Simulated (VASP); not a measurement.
# GaGe3 (Fm-3m) in VASP: a series of runs

GaGe3 is run at these levels: PBE; tasks: single point.

Everything below comes from runs of VASP 6.6.1. Logs are shortened: lines on timing, memory, paths and dates and some standing lists are left out, and cuts for length are marked.

## Step 1: The cell of the first run

Symmetry: Fm-3m, No. 225, cubic system. Conventional cell: a = 6.774 Å, b = 6.774 Å, c = 6.774 Å, α = 90.00°, β = 90.00°, γ = 90.00°. Within 3.9 Å of Ga (site symmetry m-3m) lie 14 Ge at 2.93 to 3.39 Å. Ge (site symmetry -43m) has 4 Ga at 2.93 Å and 10 Ge at 2.93 to 3.39 Å within 3.9 Å. Ge (site symmetry m-3m) has 8 Ge at 2.93 Å and 6 Ga at 3.39 Å within 3.9 Å.

## Step 2: Single point, PBE

File INCAR:

```
SYSTEM = GaGe3
ALGO = Normal ; EDIFF = 1E-6
ENCUT = 500 ; GGA = PE
GGA_COMPAT = .False. ; ISIF = 2
ISMEAR = -1 ; LASPH = .True.
LCHARG = .False. ; LREAL = .False.
LWAVE = .False. ; NBANDS = 36
NELM = 120 ; PREC = Accurate
SIGMA = 0.2
```

File KPOINTS:

```
k-points
0
Gamma
  6 6 6
  0 0 0
```

File POSCAR:

```
GaGe3
1.0
    0.0000000000      3.3871670000      3.3871670000
    3.3871670000      0.0000000000      3.3871670000
    3.3871670000      3.3871670000      0.0000000000
Ga Ge
1 3
Direct
    0.0000000000      0.0000000000      0.0000000000
    0.2500000000      0.2500000000      0.2500000000
    0.7500000000      0.7500000000      0.7500000000
    0.5000000000      0.5000000000      0.5000000000
```

Potentials or basis: VASP PAW PBE potentials, release 64 (Ga_d, Ge_d).

On the command line:

```
$ cat potpaw_PBE.64/Ga_d/POTCAR potpaw_PBE.64/Ge_d/POTCAR > POTCAR
$ mpirun -np 1 vasp_std > vasp.out
```

OUTCAR:

```text
SYSTEM = GaGe3
   EDIFF = 1E-6
   ENCUT = 500
   GGA = PE
   ISIF = 2
   ISMEAR = -1
   LASPH = .True.
   LREAL = .False.
   NELM = 120
   PREC = Accurate

 ion  position               nearest neighbor table
   1  0.000  0.000  0.000-
   2  0.250  0.250  0.250-
   3  0.750  0.750  0.750-
   4  0.500  0.500  0.500-

  LATTYP: Found a face centered cubic cell.
 ALAT       =     6.7743340000

  Lattice vectors:

 A1 = (   0.0000000000,   3.3871670000,   3.3871670000)
 A2 = (   3.3871670000,   0.0000000000,   3.3871670000)
 A3 = (   3.3871670000,   3.3871670000,   0.0000000000)

Analysis of symmetry for initial positions (statically):
=====================================================================
 Subroutine PRICEL returns:
 Original cell was already a primitive cell.

 Routine SETGRP: Setting up the symmetry group for a
 face centered cubic supercell.

 Subroutine GETGRP returns: Found 48 space group operations
 (whereof 48 operations were pure point group operations)
 out of a pool of 48 trial point group operations.

The static configuration has the point symmetry O_h .

Analysis of symmetry for dynamics (positions and initial velocities):
=====================================================================
 Subroutine PRICEL returns:
 Original cell was already a primitive cell.

 Routine SETGRP: Setting up the symmetry group for a
 face centered cubic supercell.

 Subroutine GETGRP returns: Found 48 space group operations
 (whereof 48 operations were pure point group operations)
 out of a pool of 48 trial point group operations.

The dynamic configuration has the point symmetry O_h .

 Subroutine INISYM returns: Found 48 space group operations
 (whereof 48 operations are pure point group operations),
 and found     1 'primitive' translations

----------------------------------------------------------------------------------------

                                     Primitive cell

  volume of cell :      77.7213

  direct lattice vectors                    reciprocal lattice vectors
     0.000000000  3.387167000  3.387167000    -0.147615987  0.147615987  0.147615987
     3.387167000  0.000000000  3.387167000     0.147615987 -0.147615987  0.147615987
     3.387167000  3.387167000  0.000000000     0.147615987  0.147615987 -0.147615987

  length of vectors
     4.790177509  4.790177509  4.790177509     0.255678390  0.255678390  0.255678390

  position of ions in fractional coordinates (direct lattice)
     0.000000000  0.000000000  0.000000000
     0.250000000  0.250000000  0.250000000
     0.750000000  0.750000000  0.750000000
     0.500000000  0.500000000  0.500000000

  ion indices of the primitive-cell ions
   primitive index   ion index
                 1           1
                 2           2
                 3           3
                 4           4

----------------------------------------------------------------------------------------

 KPOINTS: k-points

Automatic generation of k-mesh.
 Grid dimensions read from file:
 generate k-points for:    6    6    6

 Generating k-lattice:

  Cartesian coordinates                     Fractional coordinates (reciprocal lattice)
    -0.024602665  0.024602665  0.024602665     0.166666667  0.000000000  0.000000000
     0.024602665 -0.024602665  0.024602665     0.000000000  0.166666667  0.000000000
     0.024602665  0.024602665 -0.024602665     0.000000000  0.000000000  0.166666667

  Length of vectors
     0.042613065  0.042613065  0.042613065

  Shift w.r.t. Gamma in fractional coordinates (k-lattice)
     0.000000000  0.000000000  0.000000000

 Subroutine IBZKPT returns following result:
 ===========================================

 Found     16 irreducible k-points:

 Following reciprocal coordinates:
            Coordinates               Weight
  0.000000  0.000000  0.000000      1.000000
  0.166667  0.000000  0.000000      8.000000
  0.333333  0.000000  0.000000      8.000000
  0.500000  0.000000  0.000000      4.000000
  0.166667  0.166667  0.000000      6.000000
  0.333333  0.166667  0.000000     24.000000
[... 8 lines left out ...]
 -0.333333  0.333333  0.166667     24.000000
 -0.333333  0.500000  0.166667     12.000000
   k-points           NKPTS =     16   k-points in BZ     NKDIM =     16   number of bands    NBANDS=     36
   number of dos      NEDOS =    301   number of ions     NIONS =      4
   total plane-waves  NPLWV =  46656
   dimension x,y,z NGX =    36 NGY =   36 NGZ =   36
   dimension x,y,z NGXF=    72 NGYF=   72 NGZF=   72
   ions per type =               1   3
   NGX,Y,Z   is equivalent  to a cutoff of  12.49, 12.49, 12.49 a.u.
   NGXF,Y,Z  is equivalent  to a cutoff of  24.99, 24.99, 24.99 a.u.
 SYSTEM =  GaGe3
   PREC   = accura    normal or accurate (medium, high low for compatibility)
   ISTART =      0    job   : 0-new  1-cont  2-samecut
   ICHARG =      2    charge: 1-file 2-atom 10-const
   ISPIN  =      1    spin polarized calculation?
   LNONCOLLINEAR =      F non collinear calculations
   LSORBIT =      F    spin-orbit coupling
   LASPH  =      T    aspherical Exc in radial PAW
   ENCUT  =  500.0 eV  36.75 Ry    6.06 a.u.   8.73  8.73  8.73*2*pi/ulx,y,z
   NELM   =    120;   NELMIN=  2; NELMDL= -5     # of ELM steps
   EDIFF  = 0.1E-05   stopping-criterion for ELM
   LREAL  =      F    real-space projection
   EDIFFG = 0.1E-04   stopping-criterion for IOM
   NSW    =      0    number of steps for IOM
   IBRION =     -1    ionic relax: 0-MD 1-quasi-New 2-CG
   NFREE  =      0    steps in history (QN), initial steepest desc. (CG)
   ISIF   =      2    stress and relaxation
   ISYM   =      2    0-nonsym 1-usesym 2-fastsym
   POTIM  = 0.5000    time-step for ionic-motion
   TEBEG  =    0.0;   TEEND  =   0.0 temperature during run
   PSTRESS=    0.0 pullay stress
   NELECT =      55.0000    total number of electrons
   NUPDOWN=      -1.0000    fix difference up-down
   EMIN   =  10.00;   EMAX   =-10.00  energy-range for DOS
   EFERMI =   0.00;   METHOD = LEGACY
   ISMEAR =    -1;   SIGMA  =   0.20  broadening in eV -4-tet -1-fermi 0-gaus
   EFERMI_NEDOS =   21; number of points for ismear=-14 and -15
   IALGO  =     38    algorithm
   IMIX   =      4    mixing-type and parameters
     AMIX     =   0.40;   BMIX     =  1.00
     AMIX_MAG =   1.60;   BMIX_MAG =  1.00
  volume/ion in A,a.u.               =      19.43       131.12
  Fermi-wavevector in a.u.,A,eV,Ry     =   1.458867  2.756859 28.957195  2.128294
  Thomas-Fermi vector in A             =   2.575501
   LORBIT       =      0    0 simple, 1 ext, 2 COOP (PROOUT), +10 PAW based schemes
   GGA     = PE    functional components
   LHFCALC =     F    Hartree Fock is set to
   AEXX    =    0.0000 exact exchange contribution
   IVDW    =     0    specifies the selected vdW correction
   LEPSILON=     F    determine dielectric tensor
   LRPA    =     F    only Hartree local field effects (RPA)
 non-spin polarized calculation
  energy-cutoff  :      500.00
  volume of cell :       77.72
 maximum number of plane-waves:      1994
   NGX = 17   NGY = 17   NGZ = 17

 number of electron      55.0000038 magnetization

 Free energy of the ion-electron system (eV)
  ---------------------------------------------------
  ext. energy  EPLUGINS =         0.00000000
  ---------------------------------------------------
  free energy    TOTEN  =       -15.44977858 eV

  energy without entropy =      -15.11655002  energy(sigma->0) =      -15.28316430

 E-fermi :   6.0985     XC(G=0): -11.0842

 val. band max:        5.9897854900   @ k =   0.1667   0.1667   0.0000
 cond. band min:       6.2084690828   @ k =  -0.3333   0.3333   0.0000
 fundamental gap:      0.2186835929
 Fermi energy:         6.0985348346

 k-point     1 :       0.0000    0.0000    0.0000
  band No.  band energies     occupation
      1     -18.5467      2.00000
      2     -18.5467      2.00000
      3     -18.5364      2.00000
      4     -18.5364      2.00000
      5     -18.5364      2.00000
      6     -18.5259      2.00000
[... 28 lines left out ...]
     35      10.9002      0.00000
     36      15.8714      0.00000

 k-point     2 :       0.1667    0.0000    0.0000
  band No.  band energies     occupation
      1     -18.5426      2.00000
      2     -18.5426      2.00000
      3     -18.5425      2.00000
      4     -18.5407      2.00000
      5     -18.5407      2.00000
      6     -18.5221      2.00000
[... 28 lines left out ...]
     35      12.0472      0.00000
     36      13.9301      0.00000

 k-point     3 :       0.3333    0.0000    0.0000
  band No.  band energies     occupation
      1     -18.5481      2.00000
      2     -18.5481      2.00000
      3     -18.5423      2.00000
      4     -18.5300      2.00000
      5     -18.5300      2.00000
      6     -18.5175      2.00000
[... 28 lines left out ...]
     35      13.0061      0.00000
     36      13.0061      0.00000

 k-point     4 :       0.5000    0.0000    0.0000
  band No.  band energies     occupation
      1     -18.5507      2.00000
      2     -18.5507      2.00000
      3     -18.5372      2.00000
      4     -18.5184      2.00000
      5     -18.5184      2.00000
      6     -18.5161      2.00000
[... 28 lines left out ...]
     35      12.6499      0.00000
     36      13.9571      0.00000

 k-point     5 :       0.1667    0.1667    0.0000
  band No.  band energies     occupation
      1     -18.5459      2.00000
      2     -18.5459      2.00000
      3     -18.5430      2.00000
      4     -18.5395      2.00000
      5     -18.5324      2.00000
      6     -18.5264      2.00000
[... 343 lines left out ...]
 k-point    14 :       0.5000    0.3333    0.1667
  band No.  band energies     occupation
      1     -18.5510      2.00000
      2     -18.5502      2.00000
      3     -18.5361      2.00000
      4     -18.5311      2.00000
      5     -18.5291      2.00000
      6     -18.5177      2.00000
[... 28 lines left out ...]
     35      12.4344      0.00000
     36      13.5169      0.00000

 k-point    15 :      -0.3333    0.3333    0.1667
  band No.  band energies     occupation
      1     -18.5512      2.00000
      2     -18.5462      2.00000
      3     -18.5416      2.00000
      4     -18.5272      2.00000
      5     -18.5243      2.00000
      6     -18.5194      2.00000
[... 28 lines left out ...]
     35      13.2141      0.00000
     36      13.5062      0.00000

 k-point    16 :      -0.3333    0.5000    0.1667
  band No.  band energies     occupation
      1     -18.5520      2.00000
      2     -18.5494      2.00000
      3     -18.5370      2.00000
      4     -18.5327      2.00000
      5     -18.5242      2.00000
      6     -18.5213      2.00000
[... 28 lines left out ...]
     35      12.5879      0.00000
     36      12.6583      0.00000

------------------------ aborting loop because EDIFF is reached ----------------------------------------

  FORCE on cell =-STRESS in cart. coord.  units (eV):
  Direction    XX          YY          ZZ          XY          YZ          ZX
  --------------------------------------------------------------------------------------
  -------------------------------------------------------------------------------------
  Total        0.2311174      0.2311174      0.2311174      0.0000000      0.0000000      0.0000000
  in kB        4.7643476      4.7643476      4.7643476      0.0000000      0.0000000      0.0000000
  external PRESSURE =       4.7643476 kB  Pullay stress =       0.0000000 kB

 VOLUME and BASIS-vectors are now :
 -----------------------------------------------------------------------------
  energy-cutoff  :      500.00
  volume of cell :       77.72
      direct lattice vectors                 reciprocal lattice vectors
     0.000000000  3.387167000  3.387167000    -0.147615987  0.147615987  0.147615987
     3.387167000  0.000000000  3.387167000     0.147615987 -0.147615987  0.147615987
     3.387167000  3.387167000  0.000000000     0.147615987  0.147615987 -0.147615987

 POSITION                                       TOTAL-FORCE (eV/Angst)
 -----------------------------------------------------------------------------------
      0.00000      0.00000      0.00000         0.000000      0.000000     -0.000000
      1.69358      1.69358      1.69358         0.000000     -0.000000      0.000000
      5.08075      5.08075      5.08075        -0.000000     -0.000000     -0.000000
      3.38717      3.38717      3.38717         0.000000      0.000000     -0.000000
 -----------------------------------------------------------------------------------
    total drift:                                0.000000      0.000000      0.000000

  FREE ENERGIE OF THE ION-ELECTRON SYSTEM (eV)
  ---------------------------------------------------
  free  energy   TOTEN  =       -15.4497785767 eV

  energy  without entropy=      -15.1165500167  energy(sigma->0) =      -15.28316430
```

Run time: 58 s. Hardware: 1 thread of Intel Xeon 8481C, shared host; peak memory 0.22 GiB.

Results:

```
Free energy            : -15.4498 eV
Pressure               : 0.5 GPa
Band gap on the k mesh : zero (an odd number of electrons rules out a gap without spin polarisation)
```

Caveat: an odd number of electrons without spin polarisation forces a metal; a magnetic or distorted state may lie lower.

## Step 3: Single point, PBE

File INCAR:

```
PREC = Accurate
ENCUT = 500
EDIFF = 1E-6
ISMEAR = -1
SIGMA = 0.3
LREAL = False
LASPH = True
NELM = 120
ALGO = Normal
ISIF = 2
LWAVE = False
LCHARG = True
GGA = PE
LELF = True
LVHAR = True
NBANDS = 36
GGA_COMPAT = False
```

File KPOINTS:

```
Automatic mesh
0
Gamma
  6 6 6
```

POSCAR is that of step 2.

Potentials or basis: VASP PAW PBE potentials, release 64 (Ga_d, Ge_d).

On the command line:

```
$ cat potpaw_PBE.64/Ga_d/POTCAR potpaw_PBE.64/Ge_d/POTCAR > POTCAR
$ mpirun -np 1 vasp_std > vasp.out
```

OUTCAR:

```text
PREC = Accurate
   ENCUT = 500
   EDIFF = 1E-6
   ISMEAR = -1
   LREAL = False
   LASPH = True
   NELM = 120
   ISIF = 2
   GGA = PE

 ion  position               nearest neighbor table
   1  0.000  0.000  0.000-
   2  0.250  0.250  0.250-
   3  0.750  0.750  0.750-
   4  0.500  0.500  0.500-

  LATTYP: Found a face centered cubic cell.
 ALAT       =     6.7743340000

  Lattice vectors:

 A1 = (   0.0000000000,   3.3871670000,   3.3871670000)
 A2 = (   3.3871670000,   0.0000000000,   3.3871670000)
 A3 = (   3.3871670000,   3.3871670000,   0.0000000000)

Analysis of symmetry for initial positions (statically):
=====================================================================
 Subroutine PRICEL returns:
 Original cell was already a primitive cell.

 Routine SETGRP: Setting up the symmetry group for a
 face centered cubic supercell.
[... 155 lines left out ...]
  ext. energy  EPLUGINS =         0.00000000
  ---------------------------------------------------
  free energy    TOTEN  =       -15.64523052 eV

  energy without entropy =      -14.97908995  energy(sigma->0) =      -15.31216023

 E-fermi :   6.1180     XC(G=0): -11.0844

 val. band max:        5.9863272121   @ k =   0.1667   0.1667   0.0000
 cond. band min:       6.2077909923   @ k =  -0.3333   0.3333   0.0000
 fundamental gap:      0.2214637802
 Fermi energy:         6.1179924475

 k-point     1 :       0.0000    0.0000    0.0000
  band No.  band energies     occupation
      1     -18.5473      2.00000
      2     -18.5473      2.00000
      3     -18.5391      2.00000
      4     -18.5391      2.00000
      5     -18.5391      2.00000
      6     -18.5242      2.00000
[... 613 lines left out ...]
     35      12.5891      0.00000
     36      12.6586      0.00000

------------------------ aborting loop because EDIFF is reached ----------------------------------------

  FORCE on cell =-STRESS in cart. coord.  units (eV):
  Direction    XX          YY          ZZ          XY          YZ          ZX
  --------------------------------------------------------------------------------------
  -------------------------------------------------------------------------------------
  Total        0.1192953      0.1192953      0.1192953     -0.0000000      0.0000000     -0.0000000
  in kB        2.4592011      2.4592011      2.4592011     -0.0000000      0.0000000     -0.0000000
  external PRESSURE =       2.4592011 kB  Pullay stress =       0.0000000 kB

 VOLUME and BASIS-vectors are now :
 -----------------------------------------------------------------------------
  energy-cutoff  :      500.00
  volume of cell :       77.72
      direct lattice vectors                 reciprocal lattice vectors
     0.000000000  3.387167000  3.387167000    -0.147615987  0.147615987  0.147615987
     3.387167000  0.000000000  3.387167000     0.147615987 -0.147615987  0.147615987
     3.387167000  3.387167000  0.000000000     0.147615987  0.147615987 -0.147615987

 POSITION                                       TOTAL-FORCE (eV/Angst)
 -----------------------------------------------------------------------------------
      0.00000      0.00000      0.00000        -0.000000      0.000000      0.000000
      1.69358      1.69358      1.69358         0.000000      0.000000     -0.000000
      5.08075      5.08075      5.08075        -0.000000     -0.000000      0.000000
      3.38717      3.38717      3.38717        -0.000000      0.000000      0.000000
 -----------------------------------------------------------------------------------
    total drift:                                0.000000      0.000000      0.000000

  FREE ENERGIE OF THE ION-ELECTRON SYSTEM (eV)
  ---------------------------------------------------
  free  energy   TOTEN  =       -15.6452305158 eV

  energy  without entropy=      -14.9790899539  energy(sigma->0) =      -15.31216023
```

OSZICAR:

```text
N       E                     dE             d eps       ncg     rms          rms(c)
DAV:   1     0.439333160581E+03    0.43933E+03   -0.26080E+04  1360   0.393E+03
DAV:   2     0.668667203293E+02   -0.37247E+03   -0.36188E+03  1152   0.765E+02
DAV:   3    -0.113393513103E+02   -0.78206E+02   -0.77278E+02  1280   0.202E+02
DAV:   4    -0.156205430930E+02   -0.42812E+01   -0.42575E+01  1308   0.533E+01
DAV:   5    -0.157111896920E+02   -0.90647E-01   -0.90603E-01  1296   0.890E+00    0.201E+00
DAV:   6    -0.156615199356E+02    0.49670E-01   -0.10584E-01  1392   0.352E+00    0.107E+00
DAV:   7    -0.156461206209E+02    0.15399E-01   -0.28848E-02  1504   0.195E+00    0.206E-01
DAV:   8    -0.156452172321E+02    0.90339E-03   -0.42808E-03  1364   0.126E+00    0.488E-02
DAV:   9    -0.156452152842E+02    0.19478E-05   -0.47199E-04  1740   0.451E-01    0.263E-02
DAV:  10    -0.156452319001E+02   -0.16616E-04   -0.95512E-05  1516   0.126E-01    0.828E-03
DAV:  11    -0.156452295689E+02    0.23312E-05   -0.13910E-05  1476   0.668E-02    0.428E-03
DAV:  12    -0.156452306342E+02   -0.10653E-05   -0.63518E-06   916   0.341E-02    0.210E-03
DAV:  13    -0.156452305158E+02    0.11831E-06   -0.20369E-06   764   0.578E-02
   1 F= -.15645231E+02 E0= -.15312160E+02  d E =-.666141E+00
```

It took 49 s on 1 thread of Intel Xeon 8481C, shared host; peak memory 0.22 GiB.

Results:

* Free energy: -15.6452 eV
* Pressure: 0.2 GPa
* Band gap on the k mesh: zero (an odd number of electrons rules out a gap without spin polarisation)

Caveat: so wide a smearing shifts energies and pressures; an odd number of electrons without spin polarisation forces a metal; a magnetic or distorted state may lie lower.

The gap in the log of VASP goes by the Fermi energy; the results here count the filled bands.